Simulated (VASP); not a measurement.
# La3Zr (Pm-3m) in VASP: single point with PBE

Aim: the single point of La3Zr with PBE.

All numbers are computed with VASP 6.6.1; they aren't measurements. Logs are shortened: lines on timing, memory, paths and dates and some standing lists are left out, and cuts for length are marked.

### Step 1. The cell of the first run

Symmetry: Pm-3m, No. 221, cubic system. The conventional cell has a = 5.073 Å, b = 5.073 Å, c = 5.073 Å, α = 90.00°, β = 90.00°, γ = 90.00°. Within 4.7 Å of La (site symmetry 4/mmm) lie 8 La at 3.59 Å and 4 Zr at 3.59 Å. Zr (site symmetry m-3m) has 12 La at 3.59 Å within 4.7 Å.

### Step 2. Single point, PBE

Contents of INCAR:

```
SYSTEM = La3Zr
  PREC = Accurate
  ENCUT = 500
  EDIFF = 1E-6
  ISMEAR = -1
  SIGMA = 0.3
  LREAL = .FALSE.
  LASPH = .TRUE.
  NELM = 200
  ALGO = Normal
  ISIF = 2
  LWAVE = .FALSE.
  LCHARG = .FALSE.
  GGA = PE
  NBANDS = 30
  GGA_COMPAT = .FALSE.
  LMAXMIX = 6
```

Contents of KPOINTS:

```
regular mesh
0
G
  3 3 3
  0 0 0
```

Contents of POSCAR:

```
La3Zr
1.0
    5.0726737400      0.0000000000      0.0000000000
    0.0000000000      5.0726737400      0.0000000000
    0.0000000000      0.0000000000      5.0726737400
La Zr
3 1
Direct
    0.0000000000      0.5000000000      0.5000000000
    0.5000000000      0.0000000000      0.5000000000
    0.5000000000      0.5000000000      0.0000000000
    0.0000000000      0.0000000000      0.0000000000
```

Potentials or basis: VASP PAW PBE potentials, release 64 (La, Zr_sv).

Run with:

```console
cat potpaw_PBE.64/La/POTCAR potpaw_PBE.64/Zr_sv/POTCAR > POTCAR
mpirun -np 1 vasp_std > vasp.out
```

OUTCAR:

```text
SYSTEM = La3Zr
   PREC = Accurate
   ENCUT = 500
   EDIFF = 1E-6
   ISMEAR = -1
   LREAL = .FALSE.
   LASPH = .TRUE.
   NELM = 200
   ISIF = 2
   GGA = PE

 ion  position               nearest neighbor table
   1  0.000  0.500  0.500-   2 3.59   3 3.59   4 3.59   3 3.59   4 3.59   2 3.59   4 3.59   4 3.59
                             2 3.59   3 3.59   3 3.59   2 3.59
   2  0.500  0.000  0.500-   1 3.59   3 3.59   4 3.59   3 3.59   4 3.59   1 3.59   3 3.59   3 3.59
                             1 3.59   4 3.59   4 3.59   1 3.59
   3  0.500  0.500  0.000-   1 3.59   2 3.59   4 3.59   1 3.59   2 3.59   2 3.59   4 3.59   2 3.59
                             1 3.59   4 3.59   1 3.59   4 3.59
   4  0.000  0.000  0.000-   1 3.59   2 3.59   3 3.59   1 3.59   2 3.59   1 3.59   3 3.59   1 3.59
                             2 3.59   3 3.59   2 3.59   3 3.59

  LATTYP: Found a simple cubic cell.
 ALAT       =     5.0726737400

  Lattice vectors:

 A1 = (   5.0726737400,   0.0000000000,   0.0000000000)
 A2 = (   0.0000000000,   5.0726737400,   0.0000000000)
 A3 = (   0.0000000000,   0.0000000000,   5.0726737400)

Analysis of symmetry for initial positions (statically):
=====================================================================
 Subroutine PRICEL returns:
 Original cell was already a primitive cell.

 Routine SETGRP: Setting up the symmetry group for a
 simple cubic supercell.

 Subroutine GETGRP returns: Found 48 space group operations
 (whereof 48 operations were pure point group operations)
 out of a pool of 48 trial point group operations.

The static configuration has the point symmetry O_h .

Analysis of symmetry for dynamics (positions and initial velocities):
=====================================================================
 Subroutine PRICEL returns:
 Original cell was already a primitive cell.

 Routine SETGRP: Setting up the symmetry group for a
 simple cubic supercell.

 Subroutine GETGRP returns: Found 48 space group operations
 (whereof 48 operations were pure point group operations)
 out of a pool of 48 trial point group operations.

The dynamic configuration has the point symmetry O_h .

 Subroutine INISYM returns: Found 48 space group operations
 (whereof 48 operations are pure point group operations),
 and found     1 'primitive' translations

----------------------------------------------------------------------------------------

                                     Primitive cell

  volume of cell :     130.5301

  direct lattice vectors                    reciprocal lattice vectors
     5.072673740  0.000000000  0.000000000     0.197134697  0.000000000  0.000000000
     0.000000000  5.072673740  0.000000000     0.000000000  0.197134697  0.000000000
     0.000000000  0.000000000  5.072673740     0.000000000  0.000000000  0.197134697

  length of vectors
     5.072673740  5.072673740  5.072673740     0.197134697  0.197134697  0.197134697

  position of ions in fractional coordinates (direct lattice)
     0.000000000  0.500000000  0.500000000
     0.500000000  0.000000000  0.500000000
     0.500000000  0.500000000  0.000000000
     0.000000000  0.000000000  0.000000000

  ion indices of the primitive-cell ions
   primitive index   ion index
                 1           1
                 2           2
                 3           3
                 4           4

----------------------------------------------------------------------------------------

 KPOINTS: regular mesh

Automatic generation of k-mesh.
 Grid dimensions read from file:
 generate k-points for:    3    3    3

 Generating k-lattice:

  Cartesian coordinates                     Fractional coordinates (reciprocal lattice)
     0.065711566  0.000000000  0.000000000     0.333333333  0.000000000  0.000000000
     0.000000000  0.065711566  0.000000000     0.000000000  0.333333333  0.000000000
     0.000000000  0.000000000  0.065711566     0.000000000  0.000000000  0.333333333

  Length of vectors
     0.065711566  0.065711566  0.065711566

  Shift w.r.t. Gamma in fractional coordinates (k-lattice)
     0.000000000  0.000000000  0.000000000

 Subroutine IBZKPT returns following result:
 ===========================================

 Found      4 irreducible k-points:

 Following reciprocal coordinates:
            Coordinates               Weight
  0.000000  0.000000  0.000000      1.000000
  0.333333  0.000000  0.000000      6.000000
  0.333333  0.333333  0.000000     12.000000
  0.333333  0.333333  0.333333      8.000000
   k-points           NKPTS =      4   k-points in BZ     NKDIM =      4   number of bands    NBANDS=     30
   number of dos      NEDOS =    301   number of ions     NIONS =      4
   total plane-waves  NPLWV =  64000
   dimension x,y,z NGX =    40 NGY =   40 NGZ =   40
   dimension x,y,z NGXF=    80 NGYF=   80 NGZF=   80
   ions per type =               3   1
   NGX,Y,Z   is equivalent  to a cutoff of  13.11, 13.11, 13.11 a.u.
   NGXF,Y,Z  is equivalent  to a cutoff of  26.22, 26.22, 26.22 a.u.
 SYSTEM =  La3Zr
   PREC   = accura    normal or accurate (medium, high low for compatibility)
   ISTART =      0    job   : 0-new  1-cont  2-samecut
   ICHARG =      2    charge: 1-file 2-atom 10-const
   ISPIN  =      1    spin polarized calculation?
   LNONCOLLINEAR =      F non collinear calculations
   LSORBIT =      F    spin-orbit coupling
   LASPH  =      T    aspherical Exc in radial PAW
   ENCUT  =  500.0 eV  36.75 Ry    6.06 a.u.   9.25  9.25  9.25*2*pi/ulx,y,z
   NELM   =    200;   NELMIN=  2; NELMDL= -5     # of ELM steps
   EDIFF  = 0.1E-05   stopping-criterion for ELM
   LREAL  =      F    real-space projection
   EDIFFG = 0.1E-04   stopping-criterion for IOM
   NSW    =      0    number of steps for IOM
   IBRION =     -1    ionic relax: 0-MD 1-quasi-New 2-CG
   NFREE  =      0    steps in history (QN), initial steepest desc. (CG)
   ISIF   =      2    stress and relaxation
   ISYM   =      2    0-nonsym 1-usesym 2-fastsym
   POTIM  = 0.5000    time-step for ionic-motion
   TEBEG  =    0.0;   TEEND  =   0.0 temperature during run
   PSTRESS=    0.0 pullay stress
   NELECT =      45.0000    total number of electrons
   NUPDOWN=      -1.0000    fix difference up-down
   EMIN   =  10.00;   EMAX   =-10.00  energy-range for DOS
   EFERMI =   0.00;   METHOD = LEGACY
   ISMEAR =    -1;   SIGMA  =   0.30  broadening in eV -4-tet -1-fermi 0-gaus
   EFERMI_NEDOS =   21; number of points for ismear=-14 and -15
   IALGO  =     38    algorithm
   IMIX   =      4    mixing-type and parameters
     AMIX     =   0.40;   BMIX     =  1.00
     AMIX_MAG =   1.60;   BMIX_MAG =  1.00
  volume/ion in A,a.u.               =      32.63       220.22
  Fermi-wavevector in a.u.,A,eV,Ry     =   1.147912  2.169240 17.928435  1.317703
  Thomas-Fermi vector in A             =   2.284590
   LORBIT       =      0    0 simple, 1 ext, 2 COOP (PROOUT), +10 PAW based schemes
   GGA     = PE    functional components
   LHFCALC =     F    Hartree Fock is set to
   AEXX    =    0.0000 exact exchange contribution
   IVDW    =     0    specifies the selected vdW correction
   LEPSILON=     F    determine dielectric tensor
   LRPA    =     F    only Hartree local field effects (RPA)
 non-spin polarized calculation
  energy-cutoff  :      500.00
  volume of cell :      130.53
 maximum number of plane-waves:      3346
 NGX is ok and might be reduce to    40

 number of electron      44.9999996 magnetization

 Free energy of the ion-electron system (eV)
  ---------------------------------------------------
  ext. energy  EPLUGINS =         0.00000000
  ---------------------------------------------------
  free energy    TOTEN  =       -23.53317259 eV

  energy without entropy =      -21.64679831  energy(sigma->0) =      -22.58998545

 E-fermi :   8.2655     XC(G=0):  -9.9749

 val. band max:        8.1500289315   @ k =   0.3333   0.3333   0.3333
 cond. band min:       8.4182760075   @ k =   0.3333   0.0000   0.0000
 fundamental gap:      0.2682470760
 Fermi energy:         8.2654627550

 k-point     1 :       0.0000    0.0000    0.0000
  band No.  band energies     occupation
      1     -40.7918      2.00000
      2     -24.2683      2.00000
      3     -23.9454      2.00000
      4     -23.9454      2.00000
      5     -18.8069      2.00000
      6     -18.8069      2.00000
[... 22 lines left out ...]
     29      10.2915      0.00233
     30      10.2915      0.00233

 k-point     2 :       0.3333    0.0000    0.0000
  band No.  band energies     occupation
      1     -40.7918      2.00000
      2     -24.2029      2.00000
      3     -24.0155      2.00000
      4     -23.9444      2.00000
      5     -18.8060      2.00000
      6     -18.8060      2.00000
[... 22 lines left out ...]
     29      10.0154      0.00584
     30      10.0154      0.00584

 k-point     3 :       0.3333    0.3333    0.0000
  band No.  band energies     occupation
      1     -40.7917      2.00000
      2     -24.1464      2.00000
      3     -24.0274      2.00000
      4     -23.9888      2.00000
      5     -18.8066      2.00000
      6     -18.8052      2.00000
[... 22 lines left out ...]
     29       9.8936      0.00875
     30       9.9430      0.00743

 k-point     4 :       0.3333    0.3333    0.3333
  band No.  band energies     occupation
      1     -40.7916      2.00000
      2     -24.1078      2.00000
      3     -24.0254      2.00000
      4     -24.0254      2.00000
      5     -18.8088      2.00000
      6     -18.8088      2.00000
[... 22 lines left out ...]
     29       9.7802      0.01275
     30       9.7805      0.01274

------------------------ aborting loop because EDIFF is reached ----------------------------------------

  FORCE on cell =-STRESS in cart. coord.  units (eV):
  Direction    XX          YY          ZZ          XY          YZ          ZX
  --------------------------------------------------------------------------------------
  -------------------------------------------------------------------------------------
  Total        0.5976283      0.5976283      0.5976283      0.0000000      0.0000000      0.0000000
  in kB        7.3355207      7.3355207      7.3355207      0.0000000      0.0000000      0.0000000
  external PRESSURE =       7.3355207 kB  Pullay stress =       0.0000000 kB

 VOLUME and BASIS-vectors are now :
 -----------------------------------------------------------------------------
  energy-cutoff  :      500.00
  volume of cell :      130.53
      direct lattice vectors                 reciprocal lattice vectors
     5.072673740  0.000000000  0.000000000     0.197134697  0.000000000  0.000000000
     0.000000000  5.072673740  0.000000000     0.000000000  0.197134697  0.000000000
     0.000000000  0.000000000  5.072673740     0.000000000  0.000000000  0.197134697

 POSITION                                       TOTAL-FORCE (eV/Angst)
 -----------------------------------------------------------------------------------
      0.00000      2.53634      2.53634         0.000000      0.000000      0.000000
      2.53634      0.00000      2.53634         0.000000      0.000000      0.000000
      2.53634      2.53634      0.00000         0.000000      0.000000      0.000000
      0.00000      0.00000      0.00000         0.000000      0.000000      0.000000
 -----------------------------------------------------------------------------------
    total drift:                               -0.000000      0.000000     -0.000000

  FREE ENERGIE OF THE ION-ELECTRON SYSTEM (eV)
  ---------------------------------------------------
  free  energy   TOTEN  =       -23.5331725863 eV

  energy  without entropy=      -21.6467983067  energy(sigma->0) =      -22.58998545
```

It took 68 s on 1 thread of Intel Xeon 8481C, shared host; peak memory 0.24 GiB.

What came out:

```
Free energy            : -23.5332 eV
Pressure               : 0.7 GPa
Band gap on the k mesh : zero (an odd number of electrons rules out a gap without spin polarisation)
```

Caveat: the k points lie up to 0.41 Å⁻¹ apart, too coarse for converged energies and pressures of a metal; so wide a smearing shifts energies and pressures; spin-orbit coupling is left out, which moves the levels of the heavy elements.

The gap in the log of VASP goes by the Fermi energy; the results here count the filled bands.